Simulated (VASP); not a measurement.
# Ti12Si in VASP: notebook, part 2 of 2

VASP 6.6.1. Earlier steps stand in the parts before.

### 3 Single point, PBE+D3(BJ)

Input file INCAR:

```
SYSTEM = Ti12Si
ALGO     = Normal         ! electronic algorithm
DIPOL    = 0.5 0.5 0.308
EDIFF    = 1E-6           ! SCF threshold, eV
ENCUT    = 520            ! plane-wave cutoff, eV
GGA      = PE             ! functional
IDIPOL   = 3            
ISIF     = 2              ! what is computed and relaxed
ISMEAR   = 0              ! smearing method
IVDW     = 12             ! dispersion correction
LASPH    = .TRUE.         ! aspherical terms in the spheres
LCHARG   = .FALSE.        ! write CHGCAR
LDIPOL   = .TRUE.       
LREAL    = .FALSE.        ! projectors in reciprocal space
LWAVE    = .FALSE.        ! write WAVECAR
NBANDS   = 86             ! bands
NELM     = 80             ! most SCF steps
PREC     = Accurate       ! precision mode
SIGMA    = 0.1            ! smearing width, eV
```

Input file KPOINTS:

```
k-points
0
G
  6 6 1
  0 0 0
```

Input file POSCAR:

```
Ti12Si
1.0
    5.7099611434      0.0000000000      0.0000000000
   -2.8549805717      4.9449714048      0.0000000000
    0.0000000000      0.0000000000     21.5932633302
Ti Si
12 1
Direct
    0.3333333333      0.1666666667      0.1852429593
    0.3333333333      0.6666666667      0.1852429593
    0.8333333333      0.1666666667      0.1852429593
    0.8333333333      0.6666666667      0.1852429593
    0.1666666667      0.3333333333      0.2894365806
    0.1666666667      0.8333333333      0.2894365806
    0.6666666667      0.3333333333      0.2894365806
    0.6666666667      0.8333333333      0.2894365806
    0.0000000000      0.0000000000      0.3933293083
    0.0000000000      0.5000000000      0.3933293083
    0.5000000000      0.0000000000      0.3933293083
    0.5000000000      0.5000000000      0.3933293083
    0.1666666667      0.3333333333      0.5368926018
```

Potentials or basis: VASP PAW PBE potentials, release 64 (Ti_sv, Si).

On the command line:

```bash
> cat potpaw_PBE.64/Ti_sv/POTCAR potpaw_PBE.64/Si/POTCAR > POTCAR
> mpirun -np 1 vasp_std > vasp.out
```

OUTCAR:

```text
SYSTEM = Ti12Si
   EDIFF = 1E-6
   ENCUT = 520
   GGA = PE
   ISIF = 2
   ISMEAR = 0
   IVDW = 12
   LASPH = .TRUE.
   LREAL = .FALSE.
   NELM = 80
   PREC = Accurate
 IVDW          = 12

 ion  position               nearest neighbor table
   1  0.333  0.167  0.185-   5 2.79   6 2.79   7 2.79   4 2.85   2 2.85   2 2.85   4 2.85   3 2.85
                             3 2.85
   2  0.333  0.667  0.185-   6 2.79   5 2.79   8 2.79   3 2.85   1 2.85   1 2.85   3 2.85   4 2.85
                             4 2.85
   3  0.833  0.167  0.185-   7 2.79   8 2.79   5 2.79   4 2.85   2 2.85   4 2.85   2 2.85   1 2.85
                             1 2.85
   4  0.833  0.667  0.185-   8 2.79   7 2.79   6 2.79   3 2.85   1 2.85   3 2.85   1 2.85   2 2.85
                             2 2.85
   5  0.167  0.333  0.289-   9 2.78  12 2.78  10 2.78   1 2.79   2 2.79   3 2.79   8 2.85   6 2.85
                             6 2.85   8 2.85   7 2.85   7 2.85
   6  0.167  0.833  0.289-  10 2.78  11 2.78   9 2.78   2 2.79   1 2.79   4 2.79   7 2.85   5 2.85
                             5 2.85   7 2.85   8 2.85   8 2.85
   7  0.667  0.333  0.289-  11 2.78  10 2.78  12 2.78   3 2.79   4 2.79   1 2.79   8 2.85   6 2.85
                             8 2.85   6 2.85   5 2.85   5 2.85
   8  0.667  0.833  0.289-  12 2.78   9 2.78  11 2.78   4 2.79   3 2.79   2 2.79   7 2.85   5 2.85
[... 845 lines left out ...]
  --------------------------------------------------------------------------------------
  -------------------------------------------------------------------------------------
  Total      -3.04823    -3.04823    -7.30549     0.00000     0.00000    -0.00000
  in kB      -8.01021    -8.01021   -19.19750     0.00000     0.00000    -0.00000
  external pressure =      -11.74 kB  Pullay stress =        0.00 kB

 VOLUME and BASIS-vectors are now :
 -----------------------------------------------------------------------------
  energy-cutoff  :      520.00
  volume of cell :      609.70
      direct lattice vectors                 reciprocal lattice vectors
     5.709961143  0.000000000  0.000000000     0.175132540  0.101112819  0.000000000
    -2.854980572  4.944971405  0.000000000     0.000000000  0.202225639  0.000000000
     0.000000000  0.000000000 21.593263330     0.000000000  0.000000000  0.046310740

 POSITION                                       TOTAL-FORCE (eV/Angst)
 -----------------------------------------------------------------------------------
      1.42749      0.82416      4.00000         0.031062     -0.017934      0.078830
     -0.00000      3.29665      4.00000        -0.000000      0.035868      0.078830
      4.28247      0.82416      4.00000        -0.031062     -0.017934      0.078830
      2.85498      3.29665      4.00000        -0.000000     -0.000000      0.065326
      0.00000      1.64832      6.24988        -0.000000     -0.000000     -0.293823
     -1.42749      4.12081      6.24988         0.001923      0.001110     -0.212887
      2.85498      1.64832      6.24988        -0.000000     -0.002220     -0.212887
      1.42749      4.12081      6.24988        -0.001923      0.001110     -0.212887
      0.00000      0.00000      8.49326        -0.000000      0.379444      0.854154
     -1.42749      2.47249      8.49326         0.328608     -0.189722      0.854154
      2.85498      0.00000      8.49326        -0.000000     -0.000000      0.622110
      1.42749      2.47249      8.49326        -0.328608     -0.189722      0.854154
      0.00000      1.64832     11.59326        -0.000000     -0.000000     -2.553906
 -----------------------------------------------------------------------------------
    total drift:                                0.000004     -0.000002     -0.001872

  FREE ENERGIE OF THE ION-ELECTRON SYSTEM (eV)
  ---------------------------------------------------
  free  energy   TOTEN  =       -95.5235216967 eV

  energy  without entropy=      -95.4091352590  energy(sigma->0) =      -95.46632848

 vacuum level on the upper side and lower side of the slab         4.552         4.719
```

stdout:

```text
POSCAR found type information on POSCAR TiSi
 POSCAR found :  2 types and      13 ions
 scaLAPACK will be used
 LDA part: xc-table for (Slater+PW92), standard interpolation
 POSCAR, INCAR and KPOINTS ok, starting setup
 FFT: planning ... GRIDC
 FFT: planning ... GRID_SOFT
 FFT: planning ... GRID
 WAVECAR not read
 entering main loop
```

It took 16 min on 1 thread of AMD EPYC 9R45 (Zen 5), shared host; peak memory 0.68 GiB.

Results:

```yaml
Free_energy: -95.5235 eV
Largest_force: 2.554 eV/Å
Band_gap_on_the_k_mesh: zero (bands 74 and 75 overlap by 0.64 eV)
Dispersion_energy_per_atom: -0.427 eV
```

Forces on the atoms (eV/Å):
```
Ti   0.031 -0.018  0.079
Ti   0.000  0.036  0.079
Ti  -0.031 -0.018  0.079
Ti   0.000  0.000  0.065
Ti   0.000  0.000 -0.294
Ti   0.002  0.001 -0.213
Ti   0.000 -0.002 -0.213
Ti  -0.002  0.001 -0.213
Ti   0.000  0.379  0.854
Ti   0.329 -0.190  0.854
Ti   0.000  0.000  0.622
Ti  -0.329 -0.190  0.854
Si   0.000  0.000 -2.554
```
